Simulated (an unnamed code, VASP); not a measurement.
# CoSi: VASP beside the unnamed code

```
Co Si
1.0
     2.68882    0.00000    0.00000
     0.00000    2.68882    0.00000
     0.00000    0.00000    2.97603
Co Si
1 1
Direct
  0.00000 0.00000 0.00000
  0.50000 0.50000 0.50000
```

Change from the starting cell: stretched by +7 % along [0.0, 0.0, 1.0] at fixed volume; collinear moments without spin-orbit coupling, LAPW.

Alike in both runs: task single point; functional PBE; k mesh 11 × 11 × 10; occupations fermi-dirac, width 0.1 eV; collinear spin.

|  | VASP | unnamed code |
| --- | --- | --- |
| version | VASP 6.6.1 | unnamed code |
| potentials or method | VASP PAW PBE potentials, release 64 (Co, Si), cutoff 600 eV | all-electron LAPW, scalar-relativistic |

VASP gave:

```
net moment per atom (μB)                                      : 0.20
size of the moment on the site where the two differ most (μB) : 0.40
```

**Question.** Estimate the unnamed code's values.

**Answer.** net moment per atom (μB): 0.21; size of the moment on the site where the two differ most (μB): 0.43.

Site moments also hang on the region over which each program counts them. The unnamed code ran all-electron here, and VASP with PAW potentials.

How long it took:

|  | VASP | unnamed code |
| --- | --- | --- |
| wall time | not given | 45 s |
| run on | 1 core | 3 threads |
| processor | virtual AMD Turin | Arm Neoverse V1 |
| launch command | `mpirun -np 1 vasp_std > vasp.out` | `dft run input.yaml --threads 3 --pin off --max-ram 6144MiB --backend cpu --events-out ev --progress --plain --runs-dir out` |

Each time is that of a single run on a host shared with other jobs, which can slow it. A run may also have computed things that aren't shown. The unnamed code was a development build. These times show the scale of the cost.
